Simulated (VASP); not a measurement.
# CaSe (R3m) in VASP: notebook

Runs on CaSe. Level: LDA. Tasks: single point.

All numbers are computed with VASP 6.6.1; they aren't measurements. Logs are shortened: lines on timing, memory, paths and dates and some standing lists are left out, and cuts for length are marked.

**1. The cell of the first run**

It takes space group R3m (No. 160, trigonal). Conventional cell: a = 4.667 Å, b = 4.667 Å, c = 11.432 Å, α = 90.00°, β = 90.00°, γ = 120.00°. Ca (site symmetry 3m) has 4 Se at 2.73 to 3.36 Å within 3.6 Å. Se (site symmetry 3m) has 4 Ca at 2.73 to 3.36 Å within 3.6 Å.

**2. Single point, LDA**

The input, INCAR:

```
SYSTEM = CaSe
PREC = Accurate ; ENCUT = 520
EDIFF = 1E-6 ; ISMEAR = 0
SIGMA = 0.05 ; LREAL = .FALSE.
LASPH = .TRUE. ; NELM = 80
ALGO = Normal ; ISIF = 2
LWAVE = .FALSE. ; LCHARG = .TRUE.
LELF = .TRUE. ; LVHAR = .TRUE.
NBANDS = 15
```

The input, KPOINTS:

```
Automatic mesh
0
G
  6 6 6
  0 0 0
```

The input, POSCAR:

```
CaSe
1.0
    0.0000000000      3.3000000000      3.3000000000
    3.3000000000      0.0000000000      3.3000000000
    3.3000000000      3.3000000000      0.0000000000
Ca Se
1 1
Direct
    0.0000000000      0.0000000000      0.0000000000
    0.8812159703      0.7062613432      0.7062613432
```

Potentials or basis: VASP PAW LDA potentials, release 64 (Ca_sv, Se).

Command:

```console
cat potpaw_LDA.64/Ca_sv/POTCAR potpaw_LDA.64/Se/POTCAR > POTCAR
mpirun -np 1 vasp_std > vasp.out
```

OUTCAR:

```text
SYSTEM = CaSe
   PREC = Accurate
   ENCUT = 520
   EDIFF = 1E-6
   ISMEAR = 0
   LREAL = .FALSE.
   LASPH = .TRUE.
   NELM = 80
   ISIF = 2

 ion  position               nearest neighbor table
   1  0.000  0.000  0.000-   2 2.73   2 2.73   2 2.73
   2  0.881  0.706  0.706-   1 2.73   1 2.73   1 2.73

  LATTYP: Found a face centered cubic cell.
 ALAT       =     6.6000000000

  Lattice vectors:

 A1 = (   0.0000000000,   3.3000000000,   3.3000000000)
 A2 = (   3.3000000000,   0.0000000000,   3.3000000000)
 A3 = (   3.3000000000,   3.3000000000,   0.0000000000)

Analysis of symmetry for initial positions (statically):
=====================================================================
 Subroutine PRICEL returns:
 Original cell was already a primitive cell.

 Routine SETGRP: Setting up the symmetry group for a
 face centered cubic supercell.

 Subroutine GETGRP returns: Found  6 space group operations
 (whereof  6 operations were pure point group operations)
 out of a pool of 48 trial point group operations.

The static configuration has the point symmetry C_3v.

Analysis of symmetry for dynamics (positions and initial velocities):
=====================================================================
 Subroutine PRICEL returns:
 Original cell was already a primitive cell.

 Routine SETGRP: Setting up the symmetry group for a
 face centered cubic supercell.

 Subroutine GETGRP returns: Found  6 space group operations
 (whereof  6 operations were pure point group operations)
 out of a pool of 48 trial point group operations.

The dynamic configuration has the point symmetry C_3v.

 Subroutine INISYM returns: Found  6 space group operations
 (whereof  6 operations are pure point group operations),
 and found     1 'primitive' translations

----------------------------------------------------------------------------------------

                                     Primitive cell

  volume of cell :      71.8740

  direct lattice vectors                    reciprocal lattice vectors
     0.000000000  3.300000000  3.300000000    -0.151515152  0.151515152  0.151515152
     3.300000000  0.000000000  3.300000000     0.151515152 -0.151515152  0.151515152
     3.300000000  3.300000000  0.000000000     0.151515152  0.151515152 -0.151515152

  length of vectors
     4.666904756  4.666904756  4.666904756     0.262431941  0.262431941  0.262431941

  position of ions in fractional coordinates (direct lattice)
     0.000000000  0.000000000  0.000000000
     0.881215970  0.706261343  0.706261343

  ion indices of the primitive-cell ions
   primitive index   ion index
                 1           1
[... 85 lines left out ...]
   NUPDOWN=      -1.0000    fix difference up-down
   EMIN   =  10.00;   EMAX   =-10.00  energy-range for DOS
   EFERMI =   0.00;   METHOD = LEGACY
   ISMEAR =     0;   SIGMA  =   0.05  broadening in eV -4-tet -1-fermi 0-gaus
   EFERMI_NEDOS =   21; number of points for ismear=-14 and -15
   IALGO  =     38    algorithm
   IMIX   =      4    mixing-type and parameters
     AMIX     =   0.40;   BMIX     =  1.00
     AMIX_MAG =   1.60;   BMIX_MAG =  1.00
  volume/ion in A,a.u.               =      35.94       242.51
  Fermi-wavevector in a.u.,A,eV,Ry     =   0.992181  1.874950 13.393889  0.984423
  Thomas-Fermi vector in A             =   2.123975
   LORBIT       =      0    0 simple, 1 ext, 2 COOP (PROOUT), +10 PAW based schemes
   GGA     = CA    functional components
   LHFCALC =     F    Hartree Fock is set to
   AEXX    =    0.0000 exact exchange contribution
   IVDW    =     0    specifies the selected vdW correction
   LEPSILON=     F    determine dielectric tensor
   LRPA    =     F    only Hartree local field effects (RPA)
 non-spin polarized calculation
 Gauss-broadening in eV      SIGMA  =   0.05
  energy-cutoff  :      520.00
  volume of cell :       71.87
 maximum number of plane-waves:      1964
   NGX = 17   NGY = 17   NGZ = 17

 number of electron      16.0000001 magnetization

 Free energy of the ion-electron system (eV)
  ---------------------------------------------------
  ext. energy  EPLUGINS =         0.00000000
  ---------------------------------------------------
  free energy    TOTEN  =        -9.57217288 eV

  energy without entropy =       -9.57217288  energy(sigma->0) =       -9.57217288

 E-fermi :   0.2005     XC(G=0):  -7.9407

 val. band max:       -0.0952057893   @ k =   0.0000   0.0000   0.0000
 cond. band min:       2.2069828424   @ k =   0.0000   0.0000   0.0000
 fundamental gap:      2.3021886318
 Fermi energy:         0.2004992901

 k-point     1 :       0.0000    0.0000    0.0000
  band No.  band energies     occupation
      1     -39.1611      2.00000
      2     -20.5193      2.00000
      3     -20.4647      2.00000
      4     -20.4647      2.00000
      5     -10.9035      2.00000
      6      -0.8160      2.00000
      7      -0.8160      2.00000
      8      -0.0952      2.00000
      9       2.2070      0.00000
     10       4.6752      0.00000
     11       4.6752      0.00000
     12       5.4772      0.00000
     13       7.1154      0.00000
     14       7.1154      0.00000
[... 401 lines left out ...]
      2     -20.5376      2.00000
      3     -20.5045      2.00000
      4     -20.4744      2.00000
      5     -10.5808      2.00000
      6      -1.4597      2.00000
      7      -1.1653      2.00000
      8      -0.6392      2.00000
      9       3.6544      0.00000
     10       4.6104      0.00000
     11       4.8903      0.00000
     12       5.7659      0.00000
     13       5.8859      0.00000
     14       6.9119      0.00000
     15       7.1958      0.00000

 [... further k-points ...]

------------------------ aborting loop because EDIFF is reached ----------------------------------------

  FORCE on cell =-STRESS in cart. coord.  units (eV):
  Direction    XX          YY          ZZ          XY          YZ          ZX
  --------------------------------------------------------------------------------------
  -------------------------------------------------------------------------------------
  Total       -0.4922872     -0.4922872     -0.4922872      0.7477383     -0.7477383      0.7477383
  in kB      -10.9738072    -10.9738072    -10.9738072     16.6681880    -16.6681880     16.6681880
  external PRESSURE =     -10.9738072 kB  Pullay stress =       0.0000000 kB

 VOLUME and BASIS-vectors are now :
 -----------------------------------------------------------------------------
  energy-cutoff  :      520.00
  volume of cell :       71.87
      direct lattice vectors                 reciprocal lattice vectors
     0.000000000  3.300000000  3.300000000    -0.151515152  0.151515152  0.151515152
     3.300000000  0.000000000  3.300000000     0.151515152 -0.151515152  0.151515152
     3.300000000  3.300000000  0.000000000     0.151515152  0.151515152 -0.151515152

 POSITION                                       TOTAL-FORCE (eV/Angst)
 -----------------------------------------------------------------------------------
      0.00000      0.00000      0.00000        -0.383463      0.383463      0.383463
      4.66132      5.23868      5.23868         0.383463     -0.383463     -0.383463
 -----------------------------------------------------------------------------------
    total drift:                               -0.000117      0.000117      0.000117

  FREE ENERGIE OF THE ION-ELECTRON SYSTEM (eV)
  ---------------------------------------------------
  free  energy   TOTEN  =        -9.5721728764 eV

  energy  without entropy=       -9.5721728764  energy(sigma->0) =       -9.57217288
```

stdout:

```text
POSCAR found type information on POSCAR CaSe
 POSCAR found :  2 types and       2 ions
 scaLAPACK will be used
 LDA part: xc-table for (Slater(with rela. corr.)+CA(PZ))
 , standard interpolation
 POSCAR, INCAR and KPOINTS ok, starting setup
 FFT: planning ... GRIDC
 FFT: planning ... GRID_SOFT
 FFT: planning ... GRID
 WAVECAR not read
 entering main loop
```

It took 29 s on 1 thread of Intel Xeon 6975P-C, shared host; peak memory 0.19 GiB.

Results:

```yaml
Free_energy: -9.5722 eV
Pressure: -1.1 GPa
Largest_force: 0.664 eV/Å
Band_gap_on_the_k_mesh: 2.30 eV, direct
```

Forces in eV/Å, atoms in the order of the input:
```
Ca  -0.383  0.383  0.383
Se   0.383 -0.383 -0.383
```

Stress tensor (GPa, compression positive):
```
-1.10  1.67  1.67
 1.67 -1.10 -1.67
 1.67 -1.67 -1.10
```

Caveat: the cell differs from its parent crystal (all Se atoms moved -0.500 Å, as atom 2 towards its neighbour atom 1 (Ca) at 2.858 Å).

**3. Single point, LDA**

The input, INCAR:

```
PREC     = Accurate       # precision mode
ENCUT    = 520            # plane-wave cutoff, eV
EDIFF    = 1E-6           # SCF threshold, eV
ISMEAR   = 0              # smearing method
SIGMA    = 0.05           # smearing width, eV
LREAL    = F              # projectors in reciprocal space
LASPH    = T              # aspherical terms in the spheres
NELM     = 80             # most SCF steps
ALGO     = Normal         # electronic algorithm
ISIF     = 2              # what is computed and relaxed
LWAVE    = F              # write WAVECAR
LCHARG   = F              # write CHGCAR
NBANDS   = 15             # bands
```

The input, KPOINTS:

```
Automatic mesh
0
Gamma
  6 6 6
```

Edit POSCAR of step 2 so:

```diff
@@ -9,2 +9,2 @@
     0.0000000000      0.0000000000      0.0000000000
-    0.8812159703      0.7062613432      0.7062613432
+    0.6515880223      0.7828039926      0.7828039926
```

Potentials or basis: VASP PAW LDA potentials, release 64 (Ca_sv, Se).

Command:

```console
cat potpaw_LDA.64/Ca_sv/POTCAR potpaw_LDA.64/Se/POTCAR > POTCAR
mpirun -np 1 vasp_std > vasp.out
```

OUTCAR:

```text
PREC = Accurate
   ENCUT = 520
   EDIFF = 1E-6
   ISMEAR = 0
   LREAL = F
   LASPH = T
   NELM = 80
   ISIF = 2

 ion  position               nearest neighbor table
   1  0.000  0.000  0.000-   2 2.48
   2  0.652  0.783  0.783-   1 2.48

  LATTYP: Found a face centered cubic cell.
 ALAT       =     6.6000000000

  Lattice vectors:

 A1 = (   0.0000000000,   3.3000000000,   3.3000000000)
 A2 = (   3.3000000000,   0.0000000000,   3.3000000000)
 A3 = (   3.3000000000,   3.3000000000,   0.0000000000)

Analysis of symmetry for initial positions (statically):
=====================================================================
 Subroutine PRICEL returns:
 Original cell was already a primitive cell.

 Routine SETGRP: Setting up the symmetry group for a
 face centered cubic supercell.

 Subroutine GETGRP returns: Found  6 space group operations
 (whereof  6 operations were pure point group operations)
 out of a pool of 48 trial point group operations.

The static configuration has the point symmetry C_3v.

Analysis of symmetry for dynamics (positions and initial velocities):
=====================================================================
 Subroutine PRICEL returns:
 Original cell was already a primitive cell.

 Routine SETGRP: Setting up the symmetry group for a
 face centered cubic supercell.

 Subroutine GETGRP returns: Found  6 space group operations
 (whereof  6 operations were pure point group operations)
 out of a pool of 48 trial point group operations.

The dynamic configuration has the point symmetry C_3v.

 Subroutine INISYM returns: Found  6 space group operations
 (whereof  6 operations are pure point group operations),
 and found     1 'primitive' translations

----------------------------------------------------------------------------------------

[... 119 lines left out ...]
   AEXX    =    0.0000 exact exchange contribution
   IVDW    =     0    specifies the selected vdW correction
   LEPSILON=     F    determine dielectric tensor
   LRPA    =     F    only Hartree local field effects (RPA)
 non-spin polarized calculation
 Gauss-broadening in eV      SIGMA  =   0.05
  energy-cutoff  :      520.00
  volume of cell :       71.87
 maximum number of plane-waves:      1964
   NGX = 17   NGY = 17   NGZ = 17

 number of electron      16.0000002 magnetization

 Free energy of the ion-electron system (eV)
  ---------------------------------------------------
  ext. energy  EPLUGINS =         0.00000000
  ---------------------------------------------------
  free energy    TOTEN  =        -9.43256253 eV

  energy without entropy =       -9.43256253  energy(sigma->0) =       -9.43256253

 E-fermi :  -0.0728     XC(G=0):  -7.9329

 val. band max:       -0.2987045820   @ k =   0.5000   0.0000   0.0000
 cond. band min:       2.2892821391   @ k =   0.0000   0.0000   0.0000
 fundamental gap:      2.5879867210
 Fermi energy:        -0.0727559350

 k-point     1 :       0.0000    0.0000    0.0000
  band No.  band energies     occupation
      1     -39.1306      2.00000
      2     -20.4963      2.00000
      3     -20.4491      2.00000
      4     -20.4491      2.00000
      5     -10.8951      2.00000
      6      -0.7978      2.00000
      7      -0.5479      2.00000
      8      -0.5479      2.00000
      9       2.2893      0.00000
     10       4.6739      0.00000
     11       4.6739      0.00000
     12       6.3462      0.00000
     13       6.3462      0.00000
     14       7.1171      0.00000
[... 401 lines left out ...]
      2     -20.5437      2.00000
      3     -20.4708      2.00000
      4     -20.4580      2.00000
      5     -10.5414      2.00000
      6      -1.3454      2.00000
      7      -1.1878      2.00000
      8      -0.4701      2.00000
      9       3.1042      0.00000
     10       4.3946      0.00000
     11       4.7259      0.00000
     12       5.7103      0.00000
     13       5.8138      0.00000
     14       6.8865      0.00000
     15       7.9573      0.00000

 [... further k-points ...]

------------------------ aborting loop because EDIFF is reached ----------------------------------------

  FORCE on cell =-STRESS in cart. coord.  units (eV):
  Direction    XX          YY          ZZ          XY          YZ          ZX
  --------------------------------------------------------------------------------------
  -------------------------------------------------------------------------------------
  Total       -0.1335389     -0.1335389     -0.1335389     -1.6522210      1.6522210     -1.6522210
  in kB       -2.9767797     -2.9767797     -2.9767797    -36.8304390     36.8304390    -36.8304390
  external PRESSURE =      -2.9767797 kB  Pullay stress =       0.0000000 kB

 VOLUME and BASIS-vectors are now :
 -----------------------------------------------------------------------------
  energy-cutoff  :      520.00
  volume of cell :       71.87
      direct lattice vectors                 reciprocal lattice vectors
     0.000000000  3.300000000  3.300000000    -0.151515152  0.151515152  0.151515152
     3.300000000  0.000000000  3.300000000     0.151515152 -0.151515152  0.151515152
     3.300000000  3.300000000  0.000000000     0.151515152  0.151515152 -0.151515152

 POSITION                                       TOTAL-FORCE (eV/Angst)
 -----------------------------------------------------------------------------------
      0.00000      0.00000      0.00000         1.447316     -1.447316     -1.447316
      5.16651      4.73349      4.73349        -1.447316      1.447316      1.447316
 -----------------------------------------------------------------------------------
    total drift:                                0.000004     -0.000004     -0.000004

  FREE ENERGIE OF THE ION-ELECTRON SYSTEM (eV)
  ---------------------------------------------------
  free  energy   TOTEN  =        -9.4325625289 eV

  energy  without entropy=       -9.4325625289  energy(sigma->0) =       -9.43256253
```

OSZICAR:

```text
N       E                     dE             d eps       ncg     rms          rms(c)
DAV:   1     0.105586070364E+03    0.10559E+03   -0.71140E+03   960   0.931E+02
DAV:   2    -0.417843832730E+01   -0.10976E+03   -0.10416E+03  1156   0.225E+02
DAV:   3    -0.964610480590E+01   -0.54677E+01   -0.54090E+01  1345   0.485E+01
DAV:   4    -0.100350414483E+02   -0.38894E+00   -0.38870E+00  1339   0.103E+01
DAV:   5    -0.100377402718E+02   -0.26988E-02   -0.26987E-02  1373   0.110E+00    0.459E+00
DAV:   6    -0.951934995267E+01    0.51839E+00   -0.66489E-01  1079   0.381E+00    0.256E+00
DAV:   7    -0.943515576606E+01    0.84194E-01   -0.21299E-01  1275   0.264E+00    0.105E+00
DAV:   8    -0.943243948520E+01    0.27163E-02   -0.19170E-02  1233   0.117E+00    0.159E-01
DAV:   9    -0.943238449973E+01    0.54985E-04   -0.17755E-03  1157   0.436E-01    0.906E-02
DAV:  10    -0.943255773605E+01   -0.17324E-03   -0.37472E-04  1100   0.119E-01    0.321E-02
DAV:  11    -0.943256263600E+01   -0.48999E-05   -0.70967E-05  1240   0.581E-02    0.113E-02
DAV:  12    -0.943256238157E+01    0.25443E-06   -0.12196E-05  1191   0.204E-02    0.415E-03
DAV:  13    -0.943256252888E+01   -0.14731E-06   -0.64446E-07   879   0.595E-03
   1 F= -.94325625E+01 E0= -.94325625E+01  d E =-.353460E-12
```

stdout:

```text
POSCAR found type information on POSCAR CaSe
 POSCAR found :  2 types and       2 ions
 scaLAPACK will be used
 LDA part: xc-table for (Slater(with rela. corr.)+CA(PZ))
 , standard interpolation
 POSCAR, INCAR and KPOINTS ok, starting setup
 FFT: planning ... GRIDC
 FFT: planning ... GRID_SOFT
 FFT: planning ... GRID
 WAVECAR not read
 entering main loop
```

It took 30 s on 1 thread of Intel Xeon 6975P-C, shared host; peak memory 0.19 GiB.

What came out:

- Free energy: -9.4326 eV
- Pressure: -0.3 GPa
- Largest force: 2.507 eV/Å
- Band gap on the k mesh: 2.59 eV, indirect (least direct gap 2.84 eV)

Forces on the atoms (eV/Å):
```
Ca   1.447 -1.447 -1.447
Se  -1.447  1.447  1.447
```

Levels at points of the mesh, in eV from the valence-band top:
| k point | band 5 | band 6 | band 7 | band 8 | band 9 | band 10 | band 11 | band 12 |
| --- | --- | --- | --- | --- | --- | --- | --- | --- |
| (0.00, 0.00, 0.00) | -10.60 | -0.50 | -0.25 | -0.25 | 2.59 | 4.97 | 4.97 | 6.64 |
| (0.50, 0.00, 0.00) | -10.25 | -1.49 | 0.00 | 0.00 | 3.74 | 5.03 | 5.03 | 5.32 |
| (0.00, 0.50, 0.00) | -10.35 | -1.47 | -0.38 | -0.30 | 4.54 | 5.05 | 5.24 | 5.45 |
| (0.50, 0.50, 0.00) | -10.24 | -1.51 | -0.40 | -0.16 | 3.10 | 4.65 | 5.41 | 5.76 |

Caveat: the cell differs from its parent crystal (all Se atoms moved +0.375 Å, as atom 2 towards its neighbour atom 1 (Ca) at 2.858 Å); forces of over 1 eV/Å act on the atoms, so gaps and moduli don't describe the material at rest. A k mesh can miss the band edges.

**4. Single point, LDA**

The input, INCAR:

```
SYSTEM = CaSe
PREC = Accurate
ENCUT = 520
EDIFF = 1E-6
ISMEAR = 0
SIGMA = 0.05
LREAL = .False.
LASPH = .True.
NELM = 80
ALGO = Normal
ISIF = 2
LWAVE = .False.
LCHARG = .True.
GGA = CA
LELF = .True.
LVHAR = .True.
NBANDS = 15
```

The input, KPOINTS:

```
Automatic mesh
0
Gamma
  6 6 6
  0 0 0
```

Edit POSCAR of step 3 so:

```diff
@@ -9,2 +9,2 @@
     0.0000000000      0.0000000000      0.0000000000
-    0.6515880223      0.7828039926      0.7828039926
+    0.8156079851      0.7281306716      0.7281306716
```

Command:

```console
cat potpaw_LDA.64/Ca_sv/POTCAR potpaw_LDA.64/Se/POTCAR > POTCAR
mpirun -np 1 vasp_std > vasp.out
```

Run time: 30 s. Hardware: 1 thread of Intel Xeon 6975P-C, shared host; peak memory 0.19 GiB.

It converged, with:

- Free energy: -9.7324 eV
- Pressure: -2.1 GPa
- Largest force: 0.559 eV/Å
- Band gap on the k mesh: 2.71 eV, direct

Forces in eV/Å, atoms in the order of the input:
```
Ca  -0.323  0.323  0.323
Se   0.323 -0.323 -0.323
```

Stress tensor (GPa, compression positive):
```
-2.05  1.06  1.06
 1.06 -2.05 -1.06
 1.06 -1.06 -2.05
```

Levels at points of the mesh, in eV from the valence-band top:
| k point | band 4 | band 5 | band 6 | band 7 | band 8 | band 9 | band 10 | band 11 | band 12 | band 13 |
| --- | --- | --- | --- | --- | --- | --- | --- | --- | --- | --- |
| (0.00, 0.00, 0.00) | -20.09 | -10.49 | -0.34 | -0.34 | 0.00 | 2.71 | 5.06 | 5.06 | 6.42 | 7.35 |
| (0.50, 0.00, 0.00) | -20.10 | -10.28 | -1.31 | -0.34 | -0.34 | 5.16 | 5.24 | 5.24 | 5.36 | 6.44 |
| (0.00, 0.50, 0.00) | -20.10 | -10.22 | -1.41 | -0.10 | -0.08 | 4.54 | 4.85 | 5.29 | 5.45 | 5.91 |
| (0.50, 0.50, 0.00) | -20.10 | -10.15 | -1.40 | -0.24 | -0.13 | 3.23 | 4.66 | 5.71 | 5.75 | 5.84 |

Caveat: the cell differs from its parent crystal (all Se atoms moved -0.250 Å, as atom 2 towards its neighbour atom 1 (Ca) at 2.858 Å).
